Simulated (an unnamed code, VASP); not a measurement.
## One calculation of HPt6, two programs

Contents of INCAR:

```
  PREC = Accurate
  ENCUT = 520
  EDIFF = 1E-7
  ISMEAR = 0
  SIGMA = 0.1
  LREAL = F
  LASPH = T
  NELM = 60
  ALGO = Normal
  ISIF = 2
  LWAVE = F
  LCHARG = F
  LDIPOL = T
  IDIPOL = 3
  DIPOL = 0.5 0.5 0.316
  GGA = PE
  NBANDS = 74
```

File KPOINTS:

```
Automatic mesh
0
Gamma
  6 6 1
```

The input POSCAR:

```
HPt6
1.0
    5.6143281343      0.0000000000      0.0000000000
   -2.8071640672      4.8621507895      0.0000000000
    0.0000000000      0.0000000000     22.6192653717
Pt H
12 2
Direct
    0.3333333333      0.1666666667      0.1768404028
    0.3333333333      0.6666666667      0.1768404028
    0.8333333333      0.1666666667      0.1768404028
    0.8333333333      0.6666666667      0.1768404028
    0.1666666667      0.3333333333      0.2789526245
    0.1666666667      0.8333333333      0.2789526245
    0.6666666667      0.3333333333      0.2789526245
    0.6666666667      0.8333333333      0.2789526245
    0.0000000000      0.0000000000      0.3810585901
    0.0000000000      0.5000000000      0.3810585901
    0.5000000000      0.0000000000      0.3810585901
    0.5000000000      0.5000000000      0.3810585901
    0.2027472491      0.4054944982      0.5402149526
    0.2972527509      0.5945055018      0.5402149526
```

Input for the unnamed code:

```yaml
crystal:
  lattice:
    - [5.6143281343, 0.0, 0.0]
    - [-2.8071640672, 4.8621507895, 0.0]
    - [0.0, 0.0, 22.6192653717]
  atoms:
    - { symbol: Pt, position: [0.3333333333, 0.1666666667, 0.1768404028] }
    - { symbol: Pt, position: [0.3333333333, 0.6666666667, 0.1768404028] }
    - { symbol: Pt, position: [0.8333333333, 0.1666666667, 0.1768404028] }
    - { symbol: Pt, position: [0.8333333333, 0.6666666667, 0.1768404028] }
    - { symbol: Pt, position: [0.1666666667, 0.3333333333, 0.2789526245] }
    - { symbol: Pt, position: [0.1666666667, 0.8333333333, 0.2789526245] }
    - { symbol: Pt, position: [0.6666666667, 0.3333333333, 0.2789526245] }
    - { symbol: Pt, position: [0.6666666667, 0.8333333333, 0.2789526245] }
    - { symbol: Pt, position: [0.0, 0.0, 0.3810585901] }
    - { symbol: Pt, position: [0.0, 0.5, 0.3810585901] }
    - { symbol: Pt, position: [0.5, 0.0, 0.3810585901] }
    - { symbol: Pt, position: [0.5, 0.5, 0.3810585901] }
    - { symbol: H, position: [0.2027472491, 0.4054944982, 0.5402149526] }
    - { symbol: H, position: [0.2972527509, 0.5945055018, 0.5402149526] }
basis:
  ecutwfc: 420
kpoints:
  mp_grid: { grid: [6, 6, 1] }
hamiltonian:
  xc: pbe
  pseudopotentials: { kind: paw, paw: { folder: soft_1 } }
scf:
  occupations: { method: gaussian, width: 0.1 }
output:
  forces: true
  eigenvalues: true
efield:
  axis: 3
  dipole_correction: true
  ramp_width: 0.04
```

Alike in both runs: task single point; functional PBE; k mesh 6 × 6 × 1; occupations gaussian, width 0.1 eV; no spin polarisation.

```csv
,VASP,unnamed code
version,VASP 6.6.1,unnamed code
potentials or method,"VASP PAW PBE potentials, release 64 (Pt, H)","scalar-relativistic, plane waves, PAW"
plane-wave cutoff (eV),520,420
valence electrons in the cell,122,218
```

```csv
,VASP,unnamed code,unnamed code less VASP
gap on the k mesh at the Fermi level (eV),none,none,-
rms of the force components (eV/Å),0.767,0.767,-0.0001
```

Atom by atom the forces differ by 0.009 eV/Å (rms over components). A gap of «none» marks a metal or a gap that the smearing closes. VASP's potentials hold 122 valence electrons a cell and the unnamed code's 218, so a difference there can come from the potentials and not from the codes.

Spin-orbit coupling is off throughout.

Run times:

- unnamed code: 54 s of wall time on 4 threads of an Arm Neoverse N1, started by `dft run input.yaml --threads 4 --pin off --max-ram 12288MiB --backend cpu --events-out ev --progress --plain --runs-dir out`.

Each time is that of a single run on a shared host, so it is rough. A time includes anything else that the run computed. The unnamed code was a development build.
